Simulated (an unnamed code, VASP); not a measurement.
# Two plane-wave programs on MgAuI3

```xyz
5
Lattice="5.6859 0.0000 0.0000 0.0000 5.6859 0.0000 0.0000 0.0000 5.6859" Properties=species:S:1:pos:R:3 pbc="T T T"
Mg    2.8430    2.8430    2.8430
Au    0.0000    0.0000    0.0000
I     2.8430    0.0000    0.0000
I     0.0000    2.8430    0.0000
I     0.0000    0.0000    2.8430
```

Alike in both runs: functional PBE; k mesh 4 × 4 × 4; occupations gaussian, width 0.1 eV; no spin polarisation.

The unnamed code relaxed the structure, and its values are those at the end. VASP's run is a single point on that final structure, the one shown.

```csv
,VASP,unnamed code
version,VASP 6.6.1,unnamed code
potentials or method,"VASP PAW PBE potentials, release 64 (Mg, Au, I)","scalar-relativistic, plane waves, PAW"
plane-wave cutoff (eV),520,420
valence electrons in the cell,34,80
```

The unnamed code gave:

| Quantity | Value |
| --- | --- |
| gap on the k mesh at the Fermi level (eV) | none |
| pressure (GPa) | 0.1 |

Estimate VASP's values.

gap on the k mesh at the Fermi level (eV): none; pressure (GPa): 0.0.

A gap of «none» marks a metal or a gap that the smearing closes. VASP's potentials hold 34 valence electrons a cell and the unnamed code's 80, so a difference there can come from the potentials and not from the codes.

Neither program's run includes spin-orbit coupling.

How long it took:

- unnamed code: 33 s of wall time on 1 thread of an Arm Neoverse V1, started by `dft run input.yaml --threads 1 --pin off --max-ram 2048MiB --backend cpu --events-out ev --progress --plain --runs-dir out`.

Each run was timed once on a shared host, so it is rough. The unnamed code's time covers its whole relaxation, of 5 steps. The unnamed code was a development build.
